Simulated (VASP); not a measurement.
A run of VASP 6.6.1:

The input INCAR:

```
SYSTEM = YbB2
PREC = Accurate
ENCUT = 520
EDIFF = 1E-6
ISMEAR = -1
SIGMA = 0.1
LREAL = .FALSE.
LASPH = .TRUE.
NELM = 80
ALGO = Normal
ISIF = 2
LWAVE = .FALSE.
LCHARG = .TRUE.
GGA = CA
LELF = .TRUE.
LVHAR = .TRUE.
NBANDS = 22
```

The input KPOINTS:

```
regular mesh
0
G
  6 6 5
  0 0 0
```

Contents of POSCAR:

```
YbB2
1.0
    3.2196200000      0.0000000000      0.0000000000
   -1.6098100000      2.7882703700      0.0000000000
    0.0000000000      0.0000000000      3.6962779000
Yb B
1 2
Direct
    0.0000000000      0.0000000000      0.0000000000
    0.3333000000      0.6667000000      0.5000000000
    0.6666000000      0.3333000000      0.5000000000
```

Potentials or basis: VASP PAW PBE potentials, release 64 (Yb, B).

Command:

```bash
$ cat potpaw_PBE.64/Yb/POTCAR potpaw_PBE.64/B/POTCAR > POTCAR
$ mpirun -np 1 vasp_std > vasp.out
```

Hardware: 1 thread of AMD EPYC 9R45 96-Core Processor (Zen 5) (shared host).

Question: How long does it take, and how much memory?

Answer: It took 53 s on 1 thread of AMD EPYC 9R45 96-Core Processor (Zen 5) (shared host), peak memory 0.13 GiB. Counts: scf iterations 37, k points 39.
